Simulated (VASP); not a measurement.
# Ag (Im-3m) in VASP: notebook

The runs below take Ag through single point, with PBEsol.

All numbers are computed with VASP 6.6.1; they aren't measurements. Logs are shortened: lines on timing, memory, paths and dates and some standing lists are left out, and cuts for length are marked.

### 1 The cell of the first run

Symmetry: Im-3m, No. 229, cubic system. Conventional cell: a = 3.131 Å, b = 3.131 Å, c = 3.131 Å, α = 90.00°, β = 90.00°, γ = 90.00°. Within 3.6 Å of Ag (site symmetry m-3m) lie 14 Ag at 2.71 to 3.13 Å.

This isn't the form of Ag at room conditions, which is fcc.

### 2 Single point, PBEsol

INCAR

```
SYSTEM = Ag
  ALGO = Normal
  EDIFF = 1E-6
  ENCUT = 500
  GGA = PS
  GGA_COMPAT = .FALSE.
  ISIF = 2
  ISMEAR = -1
  LASPH = .TRUE.
  LCHARG = .FALSE.
  LREAL = .FALSE.
  LWAVE = .FALSE.
  NBANDS = 12
  NELM = 120
  PREC = Accurate
  SIGMA = 0.05
```

KPOINTS

```
k-points
0
G
  17 17 17
  0 0 0
```

POSCAR

```
Ag
1.0
   -1.5656237928      1.5656237928      1.5656237928
    1.5656237928     -1.5656237928      1.5656237928
    1.5656237928      1.5656237928     -1.5656237928
Ag
1
Direct
    0.0000000000      0.0000000000      0.0000000000
```

Potentials or basis: VASP PAW PBE potentials, release 64 (Ag).

Run with:

```sh
cat potpaw_PBE.64/Ag/POTCAR > POTCAR
mpirun -np 1 vasp_std > vasp.out
```

OUTCAR:

```text
SYSTEM = Ag
   EDIFF = 1E-6
   ENCUT = 500
   GGA = PS
   ISIF = 2
   ISMEAR = -1
   LASPH = .TRUE.
   LREAL = .FALSE.
   NELM = 120
   PREC = Accurate

 ion  position               nearest neighbor table
   1  0.000  0.000  0.000-

  LATTYP: Found a body centered cubic cell.
 ALAT       =     3.1312475856

  Lattice vectors:

 A1 = (  -1.5656237928,   1.5656237928,   1.5656237928)
 A2 = (   1.5656237928,  -1.5656237928,   1.5656237928)
 A3 = (   1.5656237928,   1.5656237928,  -1.5656237928)

Analysis of symmetry for initial positions (statically):
=====================================================================
 Subroutine PRICEL returns:
 Original cell was already a primitive cell.

 Routine SETGRP: Setting up the symmetry group for a
 body centered cubic supercell.

 Subroutine GETGRP returns: Found 48 space group operations
 (whereof 48 operations were pure point group operations)
 out of a pool of 48 trial point group operations.

The static configuration has the point symmetry O_h .

Analysis of symmetry for dynamics (positions and initial velocities):
=====================================================================
 Subroutine PRICEL returns:
 Original cell was already a primitive cell.

 Routine SETGRP: Setting up the symmetry group for a
 body centered cubic supercell.

 Subroutine GETGRP returns: Found 48 space group operations
 (whereof 48 operations were pure point group operations)
 out of a pool of 48 trial point group operations.

The dynamic configuration has the point symmetry O_h .

 Subroutine INISYM returns: Found 48 space group operations
 (whereof 48 operations are pure point group operations),
 and found     1 'primitive' translations

----------------------------------------------------------------------------------------

                                     Primitive cell

  volume of cell :      15.3505

  direct lattice vectors                    reciprocal lattice vectors
    -1.565623793  1.565623793  1.565623793     0.000000000  0.319361524  0.319361524
     1.565623793 -1.565623793  1.565623793     0.319361524  0.000000000  0.319361524
     1.565623793  1.565623793 -1.565623793     0.319361524  0.319361524  0.000000000

  length of vectors
     2.711739955  2.711739955  2.711739955     0.451645398  0.451645398  0.451645398

  position of ions in fractional coordinates (direct lattice)
     0.000000000  0.000000000  0.000000000

  ion indices of the primitive-cell ions
   primitive index   ion index
                 1           1

----------------------------------------------------------------------------------------

 KPOINTS: k-points

Automatic generation of k-mesh.
 Grid dimensions read from file:
 generate k-points for:   17   17   17

 Generating k-lattice:

  Cartesian coordinates                     Fractional coordinates (reciprocal lattice)
     0.000000000  0.018785972  0.018785972     0.058823529  0.000000000  0.000000000
     0.018785972  0.000000000  0.018785972     0.000000000  0.058823529  0.000000000
     0.018785972  0.018785972  0.000000000     0.000000000  0.000000000  0.058823529

  Length of vectors
     0.026567376  0.026567376  0.026567376

  Shift w.r.t. Gamma in fractional coordinates (k-lattice)
     0.000000000  0.000000000  0.000000000

 Subroutine IBZKPT returns following result:
 ===========================================

 Found    165 irreducible k-points:

 Following reciprocal coordinates:
            Coordinates               Weight
  0.000000  0.000000  0.000000      1.000000
  0.058824  0.000000  0.000000     12.000000
  0.117647  0.000000  0.000000     12.000000
  0.176471  0.000000  0.000000     12.000000
  0.235294  0.000000  0.000000     12.000000
  0.294118  0.000000  0.000000     12.000000
[... 16 lines left out ...]
  0.411765  0.117647  0.000000     48.000000
  0.176471  0.176471  0.000000     24.000000
 [... further k-points ...]
   k-points           NKPTS =    165   k-points in BZ     NKDIM =    165   number of bands    NBANDS=     12
   number of dos      NEDOS =    301   number of ions     NIONS =      1
   total plane-waves  NPLWV =   8000
   dimension x,y,z NGX =    20 NGY =   20 NGZ =   20
   dimension x,y,z NGXF=    40 NGYF=   40 NGZF=   40
   ions per type =               1
   NGX,Y,Z   is equivalent  to a cutoff of  12.26, 12.26, 12.26 a.u.
   NGXF,Y,Z  is equivalent  to a cutoff of  24.52, 24.52, 24.52 a.u.
 SYSTEM =  Ag
   PREC   = accura    normal or accurate (medium, high low for compatibility)
   ISTART =      0    job   : 0-new  1-cont  2-samecut
   ICHARG =      2    charge: 1-file 2-atom 10-const
   ISPIN  =      1    spin polarized calculation?
   LNONCOLLINEAR =      F non collinear calculations
   LSORBIT =      F    spin-orbit coupling
   LASPH  =      T    aspherical Exc in radial PAW
   ENCUT  =  500.0 eV  36.75 Ry    6.06 a.u.   4.94  4.94  4.94*2*pi/ulx,y,z
   NELM   =    120;   NELMIN=  2; NELMDL= -5     # of ELM steps
   EDIFF  = 0.1E-05   stopping-criterion for ELM
   LREAL  =      F    real-space projection
   EDIFFG = 0.1E-04   stopping-criterion for IOM
   NSW    =      0    number of steps for IOM
   IBRION =     -1    ionic relax: 0-MD 1-quasi-New 2-CG
   NFREE  =      0    steps in history (QN), initial steepest desc. (CG)
   ISIF   =      2    stress and relaxation
   ISYM   =      2    0-nonsym 1-usesym 2-fastsym
   POTIM  = 0.5000    time-step for ionic-motion
   TEBEG  =    0.0;   TEEND  =   0.0 temperature during run
   PSTRESS=    0.0 pullay stress
   NELECT =      11.0000    total number of electrons
   NUPDOWN=      -1.0000    fix difference up-down
   EMIN   =  10.00;   EMAX   =-10.00  energy-range for DOS
   EFERMI =   0.00;   METHOD = LEGACY
   ISMEAR =    -1;   SIGMA  =   0.05  broadening in eV -4-tet -1-fermi 0-gaus
   EFERMI_NEDOS =   21; number of points for ismear=-14 and -15
   IALGO  =     38    algorithm
   IMIX   =      4    mixing-type and parameters
     AMIX     =   0.40;   BMIX     =  1.00
     AMIX_MAG =   1.60;   BMIX_MAG =  1.00
  volume/ion in A,a.u.               =      15.35       103.59
  Fermi-wavevector in a.u.,A,eV,Ry     =   1.464980  2.768410 29.200360  2.146166
  Thomas-Fermi vector in A             =   2.580891
   LORBIT       =      0    0 simple, 1 ext, 2 COOP (PROOUT), +10 PAW based schemes
   GGA     = PS    functional components
   LHFCALC =     F    Hartree Fock is set to
   AEXX    =    0.0000 exact exchange contribution
   IVDW    =     0    specifies the selected vdW correction
   LEPSILON=     F    determine dielectric tensor
   LRPA    =     F    only Hartree local field effects (RPA)
 non-spin polarized calculation
  energy-cutoff  :      500.00
  volume of cell :       15.35
 maximum number of plane-waves:       403
   NGX =  9   NGY =  9   NGZ =  9

 number of electron      11.0000007 magnetization

 Free energy of the ion-electron system (eV)
  ---------------------------------------------------
  ext. energy  EPLUGINS =         0.00000000
  ---------------------------------------------------
  free energy    TOTEN  =        -3.22619518 eV

  energy without entropy =       -3.22370416  energy(sigma->0) =       -3.22494967

 E-fermi :   9.7805     XC(G=0): -13.0510

 val. band max:        9.7565885844   @ k =   0.4706   0.0588   0.0000
 cond. band min:       9.7871747668   @ k =  -0.3529   0.4706   0.0588
 fundamental gap:      0.0305861823
 Fermi energy:         9.7804774093

 k-point     1 :       0.0000    0.0000    0.0000
  band No.  band energies     occupation
      1       1.1458      2.00000
      2       4.4585      2.00000
      3       4.4585      2.00000
      4       4.4585      2.00000
      5       6.0600      2.00000
      6       6.0600      2.00000
      7      28.0666      0.00000
      8      28.0666      0.00000
      9      28.0666      0.00000
     10      35.4604      0.00000
     11      35.4604      0.00000
     12      36.1845      0.00000

 k-point     2 :       0.0588    0.0000    0.0000
  band No.  band energies     occupation
      1       1.2709      2.00000
      2       4.4235      2.00000
      3       4.4627      2.00000
      4       4.5367      2.00000
      5       6.0204      2.00000
      6       6.0625      2.00000
      7      27.8611      0.00000
      8      28.0560      0.00000
      9      28.1825      0.00000
     10      33.9834      0.00000
     11      34.4616      0.00000
     12      35.3696      0.00000

 k-point     3 :       0.1176    0.0000    0.0000
  band No.  band energies     occupation
      1       1.6304      2.00000
      2       4.3246      2.00000
      3       4.4764      2.00000
      4       4.7656      2.00000
      5       5.9261      2.00000
      6       6.0708      2.00000
      7      27.0741      0.00000
      8      27.8780      0.00000
      9      28.5126      0.00000
     10      32.8174      0.00000
     11      32.9788      0.00000
     12      33.7079      0.00000

 k-point     4 :       0.1765    0.0000    0.0000
  band No.  band energies     occupation
      1       2.1575      2.00000
      2       4.1780      2.00000
      3       4.5312      2.00000
      4       5.1277      2.00000
      5       5.8365      2.00000
      6       6.0866      2.00000
      7      25.4693      0.00000
      8      27.2556      0.00000
      9      29.0056      0.00000
     10      31.8372      0.00000
     11      32.1065      0.00000
     12      32.6044      0.00000

 k-point     5 :       0.2353    0.0000    0.0000
  band No.  band energies     occupation
      1       2.6624      2.00000
      2       4.0066      2.00000
      3       4.7889      2.00000
      4       5.5919      2.00000
      5       5.8039      2.00000
      6       6.1106      2.00000
      7      23.2674      0.00000
      8      26.2781      0.00000
      9      29.5847      0.00000
     10      29.9871      0.00000
     11      31.8606      0.00000
     12      33.2931      0.00000
[... 228 lines left out ...]
      1       3.0796      2.00000
      2       3.7588      2.00000
      3       5.3531      2.00000
      4       5.8532      2.00000
      5       6.3258      2.00000
      6       8.0048      2.00000
      7      18.6745      0.00000
      8      23.0729      0.00000
      9      25.7209      0.00000
     10      30.7088      0.00000
     11      34.4606      0.00000
     12      34.7785      0.00000

 k-point    22 :       0.3529    0.1176    0.0000
  band No.  band energies     occupation
      1       2.9628      2.00000
      2       3.6556      2.00000
      3       5.6864      2.00000
      4       5.9590      2.00000
      5       6.5472      2.00000
      6       9.2472      1.99995
      7      16.5056      0.00000
      8      22.4912      0.00000
      9      24.9677      0.00000
     10      31.1280      0.00000
     11      34.4898      0.00000
     12      34.9461      0.00000

 k-point    23 :       0.4118    0.1176    0.0000
  band No.  band energies     occupation
      1       2.8875      2.00000
      2       3.6028      2.00000
      3       5.8269      2.00000
      4       5.9746      2.00000
      5       6.7582      2.00000
      6      10.3809      0.00001
      7      14.9098      0.00000
      8      22.1745      0.00000
      9      24.5722      0.00000
     10      31.3690      0.00000
     11      34.5583      0.00000
     12      34.8303      0.00000

 k-point    24 :       0.1765    0.1765    0.0000
  band No.  band energies     occupation
      1       3.2676      2.00000
      2       4.0821      2.00000
      3       4.3448      2.00000
      4       5.7017      2.00000
      5       6.2146      2.00000
      6       7.0245      2.00000
      7      22.3958      0.00000
      8      22.6015      0.00000
      9      26.8859      0.00000
     10      29.9348      0.00000
     11      33.7325      0.00000
     12      35.9070      0.00000

 [... further k-points ...]

------------------------ aborting loop because EDIFF is reached ----------------------------------------

  FORCE on cell =-STRESS in cart. coord.  units (eV):
  Direction    XX          YY          ZZ          XY          YZ          ZX
  --------------------------------------------------------------------------------------
  -------------------------------------------------------------------------------------
  Total        1.2166957      1.2166957      1.2166957      0.0000000      0.0000000     -0.0000000
  in kB      126.9902362    126.9902362    126.9902362      0.0000000      0.0000000     -0.0000000
  external PRESSURE =     126.9902362 kB  Pullay stress =       0.0000000 kB

 VOLUME and BASIS-vectors are now :
 -----------------------------------------------------------------------------
  energy-cutoff  :      500.00
  volume of cell :       15.35
      direct lattice vectors                 reciprocal lattice vectors
    -1.565623793  1.565623793  1.565623793     0.000000000  0.319361524  0.319361524
     1.565623793 -1.565623793  1.565623793     0.319361524  0.000000000  0.319361524
     1.565623793  1.565623793 -1.565623793     0.319361524  0.319361524  0.000000000

 POSITION                                       TOTAL-FORCE (eV/Angst)
 -----------------------------------------------------------------------------------
      0.00000      0.00000      0.00000        -0.000000      0.000000      0.000000
 -----------------------------------------------------------------------------------
    total drift:                                0.000000     -0.000000      0.000000

  FREE ENERGIE OF THE ION-ELECTRON SYSTEM (eV)
  ---------------------------------------------------
  free  energy   TOTEN  =        -3.2261951843 eV

  energy  without entropy=       -3.2237041573  energy(sigma->0) =       -3.22494967
```

Run time: 22 s. Hardware: 1 thread of Intel Xeon 8481C, shared host; peak memory 0.14 GiB.

What came out:

| Quantity | Value |
| --- | --- |
| Free energy | -3.2262 eV |
| Pressure | 12.7 GPa |
| Band gap on the k mesh | zero (an odd number of electrons rules out a gap without spin polarisation) |

Caveat: the cell stands under pressure; the PAW data sets were made with another functional, which shifts forces and pressure a little.

### 3 Single point, PBEsol

INCAR

```
SYSTEM = Ag
PREC = Accurate ; ENCUT = 500
EDIFF = 1E-6 ; ISMEAR = -1
SIGMA = 0.05 ; LREAL = .False.
LASPH = .True. ; NELM = 120
ALGO = Normal ; ISIF = 2
LWAVE = .False. ; LCHARG = .False.
GGA = PS ; NBANDS = 12
GGA_COMPAT = .False.
```

KPOINTS

```
regular mesh
0
Gamma
  17 17 17
  0 0 0
```

POSCAR

```
Ag
1.0
   -1.5658008889      1.5658008889      1.5658008889
    1.5658008889     -1.5658008889      1.5658008889
    1.5658008889      1.5658008889     -1.5658008889
Ag
1
Direct
    0.0000000000      0.0000000000      0.0000000000
```

Potentials or basis: VASP PAW PBE potentials, release 64 (Ag).

Run with:

```sh
cat potpaw_PBE.64/Ag/POTCAR > POTCAR
mpirun -np 1 vasp_std > vasp.out
```

It took 14 s on 1 thread of Intel Xeon 8481C, shared host; peak memory 0.15 GiB.

It converged, with:

| Quantity | Value |
| --- | --- |
| Free energy | -3.2266 eV |
| Pressure | 12.6 GPa |
| Band gap on the k mesh | zero (an odd number of electrons rules out a gap without spin polarisation) |

Levels at points of the mesh, in eV from the Fermi level:
```
           k point  band 3  band 4  band 5  band 6  band 7  band 8  band 9  band 10
(0.00, 0.00, 0.00)   -5.32   -5.32   -3.72   -3.72   18.29   18.29   18.29    25.68
```

Caveat: the cell stands under pressure; the PAW data sets were made with another functional, which shifts forces and pressure a little.

The gap in the log of VASP goes by the Fermi energy; the results here count the filled bands.